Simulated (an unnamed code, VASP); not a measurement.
# One calculation of ScAl3N4, two programs

```
Sc Al N
1.0
     4.83132   -2.78713   -0.00473
    -3.22601   -0.01746   -4.94268
     3.25835    5.63915   -0.00135
Sc Al N
2 6 8
Direct
  0.35706 0.04921 0.00930
  0.94396 0.54507 0.13728
  0.84566 0.03097 0.26082
  0.35158 0.03592 0.51173
  0.85376 0.03663 0.75564
  0.43051 0.53196 0.38859
  0.93465 0.53459 0.63348
  0.43533 0.54065 0.87980
  0.60735 0.57266 0.14460
  0.13020 0.58337 0.40540
  0.62762 0.58173 0.64361
  0.12693 0.58242 0.88719
  0.71861 0.07645 0.01911
  0.19833 0.07396 0.27712
  0.70440 0.08015 0.51983
  0.20604 0.08827 0.76249
```

Change from the starting cell: polar distortion scaled by 0.40.

Alike in both runs: task single point; functional r2SCAN; k mesh 6 × 6 × 4; no spin polarisation.

|  | VASP | unnamed code |
| --- | --- | --- |
| version | VASP 6.6.1 | unnamed code |
| potentials or method | VASP PAW PBE potentials, release 64 (Sc_sv, Al, N) | scalar-relativistic, plane waves, PAW |
| plane-wave cutoff (eV) | 520 | 500 |
| occupations | gaussian, width 0.01 eV | fixed |
| valence electrons in the cell | 80 | 80 |

```tsv
	VASP	unnamed code	unnamed code less VASP
gap on the k mesh at the Fermi level (eV)	3.13	3.13	0.000
least direct gap on the mesh (eV)	3.21	3.19	-0.019
pressure (GPa)	3.7	3.5	-0.25
rms of the force components (eV/Å)	0.987	0.941	-0.0458
```

VASP's potentials were made for PBE, not for r2SCAN.

Time and hardware:

|  | VASP | unnamed code |
| --- | --- | --- |
| wall time | not given | 19 s |
| run on | 1 core | 8 threads |
| processor | virtual AMD Turin | Intel Xeon 6975P-C (Granite Rapids) |
| launch command | `mpirun -np 1 vasp_std > vasp.out` | `dft run input.yaml --threads 8 --pin off --max-ram 24576MiB --backend cpu --events-out ev --progress --plain --runs-dir out` |

Each run was timed once on a host shared with other jobs, which can slow it. A time includes anything else that the run computed. The unnamed code was a development build. These times show the scale of the cost.
